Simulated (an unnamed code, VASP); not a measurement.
## One calculation of Ti, two programs

The input INCAR:

```
SYSTEM = Ti
PREC = Accurate ; ENCUT = 600
EDIFF = 1E-6 ; ISMEAR = -1
SIGMA = 0.08 ; LREAL = .False.
LASPH = .True. ; NELM = 60
ALGO = Normal ; ISIF = 3
LWAVE = .False. ; LCHARG = .False.
IBRION = 2 ; NSW = 100
EDIFFG = -0.002
```

File KPOINTS:

```
regular mesh
0
Gamma
  18 18 10
  0 0 0
```

File POSCAR:

```
Ti
1.0
    2.9500000000      0.0000000000      0.0000000000
   -1.4750000000      2.5547749412      0.0000000000
    0.0000000000      0.0000000000      4.6800000000
Ti
2
Direct
    0.3333333333      0.6666666667      0.2500000000
    0.6666666667      0.3333333333      0.7500000000
```

Input for the unnamed code:

```yaml
crystal:
  lattice:
    - [2.95000000002, 0.0, 0.0]
    - [-1.47500000001, 2.55477494118, 0.0]
    - [0.0, 0.0, 4.68]
  atoms:
    - { symbol: Ti, position: [0.333333333333, 0.666666666667, 0.25] }
    - { symbol: Ti, position: [0.666666666667, 0.333333333333, 0.75] }
kpoints:
  mp_grid: { grid: [18, 18, 10] }
scf:
  occupations: { method: fermi_dirac, width: 0.08 }
hamiltonian:
  xc: lda
  pseudopotentials: { kind: paw }
relax:
  f_tol: 0.002
  max_steps: 80
  cell: {}
output:
  forces: true
  stress: true
  write_density: true
  write_potential: true
  elf: true
  volumetric_format: npy
```

Alike in both runs: task relaxation of cell and atoms; functional LDA; k mesh 18 × 18 × 10; occupations fermi-dirac, width 0.08 eV; no spin polarisation.

|  | VASP | unnamed code |
| --- | --- | --- |
| version | VASP 6.6.1 | unnamed code |
| potentials or method | VASP PAW LDA potentials, release 64 (Ti_sv) | PAW with the unnamed code's default frozen-core files, scalar-relativistic |
| plane-wave cutoff (eV) | 600 | 420 |
| valence electrons in the cell | 24 | 24 |

```tsv
	VASP	unnamed code	unnamed code less VASP
relaxed volume (Å³/atom)	16.09	16.11	+0.024
relaxed length of the cell vector where the two differ most in proportion (Å)	2.863	2.864	+0.0017
```

LDA's correlation is that of Perdew and Zunger in VASP and of Perdew and Wang (1992) in the unnamed code.

Time and hardware:

- unnamed code: 43 s of wall time on 1 thread of an Arm Neoverse V2, started by `dft run input.yaml --threads 1 --pin off --max-ram 3072MiB --backend cpu --events-out ev --progress --plain --runs-dir out`.

Each time is that of a single run on a host shared with other jobs, which can slow it. The unnamed code's time covers its whole relaxation, of 8 steps. The unnamed code was a development build. These times show the scale of the cost.
